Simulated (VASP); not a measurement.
# C (Im-3m) in VASP: notebook

The runs below take C through single point, with LDA.

Everything below comes from runs of VASP 6.6.1. Logs are shortened: lines on timing, memory, paths and dates and some standing lists are left out, and cuts for length are marked.

## Step 1: The cell of the first run

Symmetry: Im-3m, No. 229, cubic system. Conventional cell: a = 2.327 Å, b = 2.327 Å, c = 2.327 Å, α = 90.00°, β = 90.00°, γ = 90.00°. C (site symmetry m-3m) has 14 C at 2.02 to 2.33 Å within 2.7 Å.

## Step 2: Single point, LDA

INCAR reads:

```
SYSTEM = C
ALGO = Normal ; EDIFF = 1E-6
ENCUT = 600 ; GGA = CA
GGA_COMPAT = .FALSE. ; ISIF = 2
ISMEAR = -1 ; LASPH = .TRUE.
LCHARG = .FALSE. ; LREAL = .FALSE.
LWAVE = .FALSE. ; NBANDS = 8
NELM = 120 ; PREC = Accurate
SIGMA = 0.1
```

KPOINTS reads:

```
k-points
0
G
  22 22 22
  0 0 0
```

POSCAR reads:

```
C
1.0
   -1.1636084552      1.1636084552      1.1636084552
    1.1636084552     -1.1636084552      1.1636084552
    1.1636084552      1.1636084552     -1.1636084552
C
1
Direct
    0.0000000000      0.0000000000      0.0000000000
```

Potentials or basis: VASP PAW LDA potentials, release 64 (C).

The run is started by

```
> cat potpaw_LDA.64/C/POTCAR > POTCAR
> mpirun -np 1 vasp_std > vasp.out
```

OUTCAR:

```text
SYSTEM = C
   EDIFF = 1E-6
   ENCUT = 600
   GGA = CA
   ISIF = 2
   ISMEAR = -1
   LASPH = .TRUE.
   LREAL = .FALSE.
   NELM = 120
   PREC = Accurate

 ion  position               nearest neighbor table
   1  0.000  0.000  0.000-

  LATTYP: Found a body centered cubic cell.
 ALAT       =     2.3272169104

  Lattice vectors:

 A1 = (  -1.1636084552,   1.1636084552,   1.1636084552)
 A2 = (   1.1636084552,  -1.1636084552,   1.1636084552)
 A3 = (   1.1636084552,   1.1636084552,  -1.1636084552)

Analysis of symmetry for initial positions (statically):
=====================================================================
 Subroutine PRICEL returns:
 Original cell was already a primitive cell.

 Routine SETGRP: Setting up the symmetry group for a
 body centered cubic supercell.

 Subroutine GETGRP returns: Found 48 space group operations
 (whereof 48 operations were pure point group operations)
 out of a pool of 48 trial point group operations.

The static configuration has the point symmetry O_h .

Analysis of symmetry for dynamics (positions and initial velocities):
=====================================================================
 Subroutine PRICEL returns:
 Original cell was already a primitive cell.

 Routine SETGRP: Setting up the symmetry group for a
 body centered cubic supercell.

 Subroutine GETGRP returns: Found 48 space group operations
 (whereof 48 operations were pure point group operations)
 out of a pool of 48 trial point group operations.

The dynamic configuration has the point symmetry O_h .

 Subroutine INISYM returns: Found 48 space group operations
 (whereof 48 operations are pure point group operations),
 and found     1 'primitive' translations

----------------------------------------------------------------------------------------

                                     Primitive cell

  volume of cell :       6.3020

  direct lattice vectors                    reciprocal lattice vectors
    -1.163608455  1.163608455  1.163608455     0.000000000  0.429697806  0.429697806
     1.163608455 -1.163608455  1.163608455     0.429697806  0.000000000  0.429697806
     1.163608455  1.163608455 -1.163608455     0.429697806  0.429697806  0.000000000

  length of vectors
     2.015428965  2.015428965  2.015428965     0.607684465  0.607684465  0.607684465

  position of ions in fractional coordinates (direct lattice)
     0.000000000  0.000000000  0.000000000

  ion indices of the primitive-cell ions
   primitive index   ion index
                 1           1

----------------------------------------------------------------------------------------

 KPOINTS: k-points

Automatic generation of k-mesh.
 Grid dimensions read from file:
 generate k-points for:   22   22   22

 Generating k-lattice:

  Cartesian coordinates                     Fractional coordinates (reciprocal lattice)
     0.000000000  0.019531718  0.019531718     0.045454545  0.000000000  0.000000000
     0.019531718  0.000000000  0.019531718     0.000000000  0.045454545  0.000000000
     0.019531718  0.019531718  0.000000000     0.000000000  0.000000000  0.045454545

  Length of vectors
     0.027622021  0.027622021  0.027622021

  Shift w.r.t. Gamma in fractional coordinates (k-lattice)
     0.000000000  0.000000000  0.000000000

 Subroutine IBZKPT returns following result:
 ===========================================

 Found    328 irreducible k-points:

 Following reciprocal coordinates:
            Coordinates               Weight
  0.000000  0.000000  0.000000      1.000000
  0.045455  0.000000  0.000000     12.000000
  0.090909  0.000000  0.000000     12.000000
  0.136364  0.000000  0.000000     12.000000
  0.181818  0.000000  0.000000     12.000000
  0.227273  0.000000  0.000000     12.000000
[... 16 lines left out ...]
  0.090909  0.090909  0.000000     24.000000
  0.136364  0.090909 -0.000000     48.000000
 [... further k-points ...]
   k-points           NKPTS =    328   k-points in BZ     NKDIM =    328   number of bands    NBANDS=      8
   number of dos      NEDOS =    301   number of ions     NIONS =      1
   total plane-waves  NPLWV =   4096
   dimension x,y,z NGX =    16 NGY =   16 NGZ =   16
   dimension x,y,z NGXF=    32 NGYF=   32 NGZF=   32
   ions per type =               1
   NGX,Y,Z   is equivalent  to a cutoff of  13.20, 13.20, 13.20 a.u.
   NGXF,Y,Z  is equivalent  to a cutoff of  26.40, 26.40, 26.40 a.u.
 SYSTEM =  C
   PREC   = accura    normal or accurate (medium, high low for compatibility)
   ISTART =      0    job   : 0-new  1-cont  2-samecut
   ICHARG =      2    charge: 1-file 2-atom 10-const
   ISPIN  =      1    spin polarized calculation?
   LNONCOLLINEAR =      F non collinear calculations
   LSORBIT =      F    spin-orbit coupling
   LASPH  =      T    aspherical Exc in radial PAW
   ENCUT  =  600.0 eV  44.10 Ry    6.64 a.u.   4.03  4.03  4.03*2*pi/ulx,y,z
   NELM   =    120;   NELMIN=  2; NELMDL= -5     # of ELM steps
   EDIFF  = 0.1E-05   stopping-criterion for ELM
   LREAL  =      F    real-space projection
   EDIFFG = 0.1E-04   stopping-criterion for IOM
   NSW    =      0    number of steps for IOM
   IBRION =     -1    ionic relax: 0-MD 1-quasi-New 2-CG
   NFREE  =      0    steps in history (QN), initial steepest desc. (CG)
   ISIF   =      2    stress and relaxation
   ISYM   =      2    0-nonsym 1-usesym 2-fastsym
   POTIM  = 0.5000    time-step for ionic-motion
   TEBEG  =    0.0;   TEEND  =   0.0 temperature during run
   PSTRESS=    0.0 pullay stress
   NELECT =       4.0000    total number of electrons
   NUPDOWN=      -1.0000    fix difference up-down
   EMIN   =  10.00;   EMAX   =-10.00  energy-range for DOS
   EFERMI =   0.00;   METHOD = LEGACY
   ISMEAR =    -1;   SIGMA  =   0.10  broadening in eV -4-tet -1-fermi 0-gaus
   EFERMI_NEDOS =   21; number of points for ismear=-14 and -15
   IALGO  =     38    algorithm
   IMIX   =      4    mixing-type and parameters
     AMIX     =   0.40;   BMIX     =  1.00
     AMIX_MAG =   1.60;   BMIX_MAG =  1.00
  volume/ion in A,a.u.               =       6.30        42.53
  Fermi-wavevector in a.u.,A,eV,Ry     =   1.406915  2.658684 26.931518  1.979411
  Thomas-Fermi vector in A             =   2.529227
   LORBIT       =      0    0 simple, 1 ext, 2 COOP (PROOUT), +10 PAW based schemes
   GGA     = CA    functional components
   LHFCALC =     F    Hartree Fock is set to
   AEXX    =    0.0000 exact exchange contribution
   IVDW    =     0    specifies the selected vdW correction
   LEPSILON=     F    determine dielectric tensor
   LRPA    =     F    only Hartree local field effects (RPA)
 non-spin polarized calculation
  energy-cutoff  :      600.00
  volume of cell :        6.30
 maximum number of plane-waves:       236
   NGX =  7   NGY =  7   NGZ =  7

 number of electron       4.0000000 magnetization

 Free energy of the ion-electron system (eV)
  ---------------------------------------------------
  ext. energy  EPLUGINS =         0.00000000
  ---------------------------------------------------
  free energy    TOTEN  =        -5.78863788 eV

  energy without entropy =       -5.77725426  energy(sigma->0) =       -5.78294607

 E-fermi :   9.3383     XC(G=0): -13.5060

 val. band max:        9.3374306566   @ k =  -0.4091   0.4091   0.3182
 cond. band min:       9.3389844460   @ k =  -0.3182   0.5000   0.0455
 fundamental gap:      0.0015537894
 Fermi energy:         9.3382704846

 k-point     1 :       0.0000    0.0000    0.0000
  band No.  band energies     occupation
      1     -10.9283      2.00000
      2      18.8415      0.00000
      3      18.8415      0.00000
      4      18.8415      0.00000
      5      43.6145      0.00000
      6      43.6145      0.00000
      7      43.6145      0.00000
      8      47.0708      0.00000

 k-point     2 :       0.0455    0.0000    0.0000
  band No.  band energies     occupation
      1     -10.8326      2.00000
      2      18.6111      0.00000
      3      18.7027      0.00000
      4      18.8130      0.00000
      5      42.8608      0.00000
      6      42.8668      0.00000
      7      43.9579      0.00000
      8      46.4497      0.00000

 k-point     3 :       0.0909    0.0000    0.0000
  band No.  band energies     occupation
      1     -10.5456      2.00000
      2      17.9222      0.00000
      3      18.3131      0.00000
      4      18.7292      0.00000
      5      40.7081      0.00000
      6      41.3111      0.00000
      7      44.9616      0.00000
      8      46.0501      0.00000

 k-point     4 :       0.1364    0.0000    0.0000
  band No.  band energies     occupation
      1     -10.0677      2.00000
      2      16.7885      0.00000
      3      17.7396      0.00000
      4      18.5949      0.00000
      5      38.3914      0.00000
      6      39.6439      0.00000
      7      45.2617      0.00000
      8      46.5552      0.00000

 k-point     5 :       0.1818    0.0000    0.0000
  band No.  band energies     occupation
      1      -9.4000      2.00000
      2      15.2507      0.00000
      3      17.0636      0.00000
      4      18.4187      0.00000
      5      36.4436      0.00000
      6      38.0759      0.00000
      7      44.8054      0.00000
      8      46.6514      0.00000
[... 177 lines left out ...]
 k-point    22 :       0.4545    0.0455    0.0000
  band No.  band energies     occupation
      1      -0.6244      2.00000
      2       1.5414      2.00000
      3      13.7472      0.00000
      4      17.1078      0.00000
      5      32.1059      0.00000
      6      33.0092      0.00000
      7      45.5179      0.00000
      8      47.6583      0.00000

 k-point    23 :       0.0909    0.0909    0.0000
  band No.  band energies     occupation
      1      -9.7814      2.00000
      2      16.3011      0.00000
      3      17.4610      0.00000
      4      18.2561      0.00000
      5      37.7432      0.00000
      6      38.6934      0.00000
      7      44.6036      0.00000
      8      46.1650      0.00000

 k-point    24 :       0.1364    0.0909   -0.0000
  band No.  band energies     occupation
      1      -9.1143      2.00000
      2      15.0232      0.00000
      3      16.6148      0.00000
      4      17.9833      0.00000
      5      36.2318      0.00000
      6      37.4753      0.00000
      7      44.5200      0.00000
      8      46.2648      0.00000

 [... further k-points ...]

------------------------ aborting loop because EDIFF is reached ----------------------------------------

  FORCE on cell =-STRESS in cart. coord.  units (eV):
  Direction    XX          YY          ZZ          XY          YZ          ZX
  --------------------------------------------------------------------------------------
  -------------------------------------------------------------------------------------
  Total        0.0139617      0.0139617      0.0139617      0.0000000     -0.0000000      0.0000000
  in kB        3.5495032      3.5495032      3.5495032      0.0000000     -0.0000000      0.0000000
  external PRESSURE =       3.5495032 kB  Pullay stress =       0.0000000 kB

 VOLUME and BASIS-vectors are now :
 -----------------------------------------------------------------------------
  energy-cutoff  :      600.00
  volume of cell :        6.30
      direct lattice vectors                 reciprocal lattice vectors
    -1.163608455  1.163608455  1.163608455     0.000000000  0.429697806  0.429697806
     1.163608455 -1.163608455  1.163608455     0.429697806  0.000000000  0.429697806
     1.163608455  1.163608455 -1.163608455     0.429697806  0.429697806  0.000000000

 POSITION                                       TOTAL-FORCE (eV/Angst)
 -----------------------------------------------------------------------------------
      0.00000      0.00000      0.00000         0.000000      0.000000      0.000000
 -----------------------------------------------------------------------------------
    total drift:                               -0.000000     -0.000000      0.000000

  FREE ENERGIE OF THE ION-ELECTRON SYSTEM (eV)
  ---------------------------------------------------
  free  energy   TOTEN  =        -5.7886378755 eV

  energy  without entropy=       -5.7772542635  energy(sigma->0) =       -5.78294607
```

Wall time 7.9 s (1 thread of Intel Xeon 8481C, shared host); peak memory 0.12 GiB.

What came out:

```yaml
Free_energy: -5.7886 eV
Pressure: 0.4 GPa
Band_gap_on_the_k_mesh: zero (bands 2 and 3 overlap by 14.85 eV)
```

Levels at points of the mesh, in eV from the Fermi level:
```tsv
k point	band 1	band 2	band 3	band 4	band 5
(0.00, 0.00, 0.00)	-20.27	9.50	9.50	9.50	34.28
(0.50, 0.00, 0.00)	-9.42	-8.51	4.60	7.99	22.58
(0.50, 0.50, 0.50)	-1.71	-1.71	-1.71	1.57	12.01
```

## Step 3: Single point, LDA

This run uses another cell than the first one, of 5.29 Å³/atom.

INCAR reads:

```
PREC = Accurate
ENCUT = 600
EDIFF = 1E-6
ISMEAR = -1
SIGMA = 0.1
LREAL = F
LASPH = T
NELM = 120
ALGO = Normal
ISIF = 2
LWAVE = F
LCHARG = T
LELF = T
LVHAR = T
NBANDS = 8
GGA_COMPAT = F
```

KPOINTS reads:

```
Automatic mesh
0
Gamma
  22 22 22
```

POSCAR reads:

```
C
1.0
   -1.0979097209      1.0979097209      1.0979097209
    1.0979097209     -1.0979097209      1.0979097209
    1.0979097209      1.0979097209     -1.0979097209
C
1
Direct
    0.0000000000      0.0000000000      0.0000000000
```

Potentials or basis: VASP PAW LDA potentials, release 64 (C).

The run is started by

```
> cat potpaw_LDA.64/C/POTCAR > POTCAR
> mpirun -np 1 vasp_std > vasp.out
```

OUTCAR:

```text
PREC = Accurate
   ENCUT = 600
   EDIFF = 1E-6
   ISMEAR = -1
   LREAL = F
   LASPH = T
   NELM = 120
   ISIF = 2

 ion  position               nearest neighbor table
   1  0.000  0.000  0.000-

  LATTYP: Found a body centered cubic cell.
 ALAT       =     2.1958194418

  Lattice vectors:

 A1 = (  -1.0979097209,   1.0979097209,   1.0979097209)
 A2 = (   1.0979097209,  -1.0979097209,   1.0979097209)
 A3 = (   1.0979097209,   1.0979097209,  -1.0979097209)
[... 440 lines left out ...]
      7      50.3791      0.00000
      8      54.4471      0.00000

 [... further k-points ...]

------------------------ aborting loop because EDIFF is reached ----------------------------------------

  FORCE on cell =-STRESS in cart. coord.  units (eV):
  Direction    XX          YY          ZZ          XY          YZ          ZX
  --------------------------------------------------------------------------------------
  -------------------------------------------------------------------------------------
  Total        1.8560868      1.8560868      1.8560868     -0.0000000      0.0000000      0.0000000
  in kB      561.7576473    561.7576473    561.7576473     -0.0000000      0.0000000      0.0000000
  external PRESSURE =     561.7576473 kB  Pullay stress =       0.0000000 kB

 VOLUME and BASIS-vectors are now :
 -----------------------------------------------------------------------------
  energy-cutoff  :      600.00
  volume of cell :        5.29
      direct lattice vectors                 reciprocal lattice vectors
    -1.097909721  1.097909721  1.097909721     0.000000000  0.455410851  0.455410851
     1.097909721 -1.097909721  1.097909721     0.455410851  0.000000000  0.455410851
     1.097909721  1.097909721 -1.097909721     0.455410851  0.455410851  0.000000000

 POSITION                                       TOTAL-FORCE (eV/Angst)
 -----------------------------------------------------------------------------------
      0.00000      0.00000      0.00000        -0.000000      0.000000     -0.000000
 -----------------------------------------------------------------------------------
    total drift:                                0.000000      0.000000      0.000000

  FREE ENERGIE OF THE ION-ELECTRON SYSTEM (eV)
  ---------------------------------------------------
  free  energy   TOTEN  =        -5.6308544954 eV

  energy  without entropy=       -5.6205817719  energy(sigma->0) =       -5.62571813
```

OSZICAR:

```text
N       E                     dE             d eps       ncg     rms          rms(c)
DAV:   1    -0.393268933151E+01   -0.39327E+01   -0.28441E+03  5832   0.560E+02
DAV:   2    -0.562787500494E+01   -0.16952E+01   -0.16064E+01  6696   0.316E+01
DAV:   3    -0.563171009137E+01   -0.38351E-02   -0.38339E-02  5880   0.164E+00
DAV:   4    -0.563171075068E+01   -0.65931E-06   -0.65922E-06  7544   0.201E-02
DAV:   5    -0.563171074979E+01    0.89386E-09   -0.46511E-10  5992   0.104E-04    0.146E+00
DAV:   6    -0.563087647676E+01    0.83427E-03   -0.11304E-03  5816   0.234E-01    0.879E-01
DAV:   7    -0.563086504814E+01    0.11429E-04   -0.18160E-03  5880   0.307E-01    0.392E-02
DAV:   8    -0.563085454055E+01    0.10508E-04   -0.36240E-05  5784   0.413E-02    0.853E-03
DAV:   9    -0.563085449537E+01    0.45182E-07   -0.31212E-07  4696   0.489E-03
   1 F= -.56308545E+01 E0= -.56257181E+01  d E =-.102727E-01
```

stdout:

```text
POSCAR found type information on POSCAR C
 POSCAR found :  1 types and       1 ions
 scaLAPACK will be used
 LDA part: xc-table for (Slater(with rela. corr.)+CA(PZ))
 , standard interpolation
 POSCAR, INCAR and KPOINTS ok, starting setup
 FFT: planning ... GRIDC
 FFT: planning ... GRID_SOFT
 FFT: planning ... GRID
 WAVECAR not read
 entering main loop
```

Wall time 9 s (1 thread of Intel Xeon 8481C, shared host); peak memory 0.12 GiB.

What came out:

```yaml
Free_energy: -5.6309 eV
Pressure: 56.2 GPa
Band_gap_on_the_k_mesh: zero (bands 2 and 3 overlap by 16.26 eV)
```

Caveat: the cell stands under pressure.
